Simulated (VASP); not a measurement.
Input of a VASP 6.6.1 run:

Contents of INCAR:

```
ALGO     = Normal         # electronic algorithm
EDIFF    = 1E-7           # SCF threshold, eV
ENCUT    = 520            # plane-wave cutoff, eV
GGA      = PE             # functional
ISIF     = 2              # what is computed and relaxed
ISMEAR   = 0              # smearing method
LASPH    = True           # aspherical terms in the spheres
LCHARG   = True           # write CHGCAR
LELF     = True           # ELF
LREAL    = Auto         
LVHAR    = True         
LWAVE    = False          # write WAVECAR
NBANDS   = 27             # bands
NELM     = 100            # most SCF steps
PREC     = Accurate       # precision mode
SIGMA    = 0.02           # smearing width, eV
```

Contents of KPOINTS:

```
k-points
0
Gamma
  6 6 6
```

File POSCAR:

```
BeH2
1.0
    5.1621777566      2.9803847174      2.2158981980
   -5.1621777566      2.9803847174      2.2158981980
    0.0000000000     -5.9607694347      2.2158981980
Be H
6 12
Direct
    0.2342779095      0.5000000000      0.7657220905
    0.5000000000      0.7657220905      0.2342779095
    0.2342779095      0.7657220905      0.5000000000
    0.7657220905      0.5000000000      0.2342779095
    0.5000000000      0.2342779095      0.7657220905
    0.7657220905      0.2342779095      0.5000000000
    0.3013514433      0.6986485567      0.0000000000
    0.2345242483      0.5867724002      0.5867724002
    0.4132275998      0.4132275998      0.7654757517
    0.0000000000      0.3013514433      0.6986485567
    0.4132275998      0.7654757517      0.4132275998
    0.5867724002      0.5867724002      0.2345242483
    0.6986485567      0.0000000000      0.3013514433
    0.0000000000      0.6986485567      0.3013514433
    0.3013514433      0.0000000000      0.6986485567
    0.6986485567      0.3013514433      0.0000000000
    0.7654757517      0.4132275998      0.4132275998
    0.5867724002      0.2345242483      0.5867724002
```

Potentials or basis: VASP PAW PBE potentials, release 64 (Be, H).

Command:

```bash
$ cat potpaw_PBE.64/Be/POTCAR potpaw_PBE.64/H/POTCAR > POTCAR
$ mpirun -np 1 vasp_std > vasp.out
```

Predict the largest force.

0.008 eV/Å.

Estimate the pressure.

0.0 GPa.

Estimate the band gap on the k mesh.

5.22 eV, indirect (least direct gap 5.44 eV).

Forces in eV/Å, atoms in the order of the input:
```
Be  -0.001 -0.002  0.000
Be  -0.001  0.002  0.000
Be  -0.002  0.000  0.000
Be   0.001  0.002  0.000
Be   0.001 -0.002  0.000
Be   0.002  0.000  0.000
H   -0.005  0.000  0.000
H    0.005  0.003  0.005
H    0.000  0.006 -0.005
H    0.003 -0.005  0.000
H    0.005 -0.003 -0.005
H    0.000 -0.006  0.005
H    0.003  0.005  0.000
H   -0.003  0.005  0.000
H   -0.003 -0.005  0.000
H    0.005  0.000  0.000
H   -0.005 -0.003 -0.005
H   -0.005  0.003  0.005
```

A k mesh can miss the band edges.

Cost: the PBE single point behind this (18 atoms in its input) took 6.4 min on one MPI rank of Intel Xeon Platinum 8259CL (Skylake/Cascade Lake). The host was shared with other jobs, which can slow a run.
